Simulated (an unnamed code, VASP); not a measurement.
## One calculation of Si2Ge, two programs

```
Si Ge
1.0
     4.79919    0.00000    0.00000
    -2.39959    4.15622    0.00000
     0.00000    0.00000    2.94190
Si Ge
2 1
Cartesian
  0.0000 2.7708 1.4710
  2.3996 1.3854 1.4710
  0.0000 0.0000 0.0000
```

Alike in both runs: task relaxation of cell and atoms; functional PBE; k mesh 6 × 6 × 6; occupations gaussian, width 0.1 eV; no spin polarisation.

|  | VASP | unnamed code |
| --- | --- | --- |
| version | VASP 6.6.1 | unnamed code |
| potentials or method | VASP PAW PBE potentials, release 64 (Si, Ge_d), cutoff 600 eV | scalar-relativistic, plane waves, PAW |
| valence electrons in the cell | 22 | 22 |

```csv
,VASP,unnamed code,unnamed code less VASP
"gap on the k mesh at the Fermi level, each at its own relaxed structure (eV)",none,none,-
relaxed volume (Å³/atom),16.35,16.28,-0.064
relaxed cell length with the largest relative difference (Å),2.634,2.628,-0.0058
```

A gap of «none» marks a metal or a gap that the smearing closes.

Noted on VASP's run: the volume moved by over 15 %.

Time and hardware:

|  | VASP | unnamed code |
| --- | --- | --- |
| wall time | not given | 5.5 s |
| run on | 1 core | 1 thread |
| processor | Intel Xeon 8259CL | Intel Xeon 6975P-C (Granite Rapids) |
| launch command | `mpirun -np 1 vasp_std > vasp.out` | `dft run input.yaml --threads 1 --pin off --max-ram 2048MiB --backend cpu --events-out ev --progress --plain --runs-dir out` |

Each run was timed once on a host shared with other jobs, which can slow it. The unnamed code's time covers its whole relaxation, of 6 steps. The unnamed code was a development build. These times show the scale of the cost.
